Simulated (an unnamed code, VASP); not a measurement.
# Si3Ge3N8: VASP beside the unnamed code

```
Si Ge N
1.0
     7.83467    0.00000   -0.01587
     0.00000    2.99250    0.00000
    -3.93108    0.00000    6.77894
Si Ge N
3 3 8
Direct
  0.59436 0.50000 0.82946
  0.82728 0.00000 0.22977
  0.22916 0.50000 0.40677
  0.76521 0.00000 0.59534
  0.17598 0.50000 0.76241
  0.40441 0.00000 0.17635
  0.34178 0.50000 0.66321
  0.67308 0.00000 0.33007
  0.69924 0.50000 0.68093
  0.66836 0.00000 0.97073
  0.02919 0.00000 0.69118
  0.96929 0.50000 0.29700
  0.29538 0.00000 0.33775
  0.32727 0.50000 0.02902
```

Alike in both runs: task single point; functional PBE; k mesh 4 × 8 × 4; occupations fermi-dirac, width 0.02 eV; no spin polarisation.

|  | VASP | unnamed code |
| --- | --- | --- |
| version | VASP 6.6.1 | unnamed code |
| potentials or method | VASP PAW PBE potentials, release 64 (Si, Ge_d, N) | plane waves, PAW |
| plane-wave cutoff (eV) | 520 | 420 |
| valence electrons in the cell | 94 | 94 |

The unnamed code gave:

- gap on the k mesh at the Fermi level (eV): 3.38
- pressure (GPa): 6.1
- rms of the force components (eV/Å): 0.049

What did VASP give for the same quantities?

gap on the k mesh at the Fermi level (eV): 3.40; pressure (GPa): 5.6; rms of the force components (eV/Å): 0.040.

Time and hardware:

|  | VASP | unnamed code |
| --- | --- | --- |
| wall time | not given | 32 s |
| run on | 1 core | 2 threads |
| processor | Intel Xeon 8259CL | AMD EPYC 7R13 (Zen 3) |
| GPUs | none | 1 NVIDIA H100 GPU |
| launch command | `mpirun -np 1 vasp_std > vasp.out` | not recorded |

Each run was timed once on a shared host, so it is rough. A run may also have computed things that aren't shown. The unnamed code was a development build.
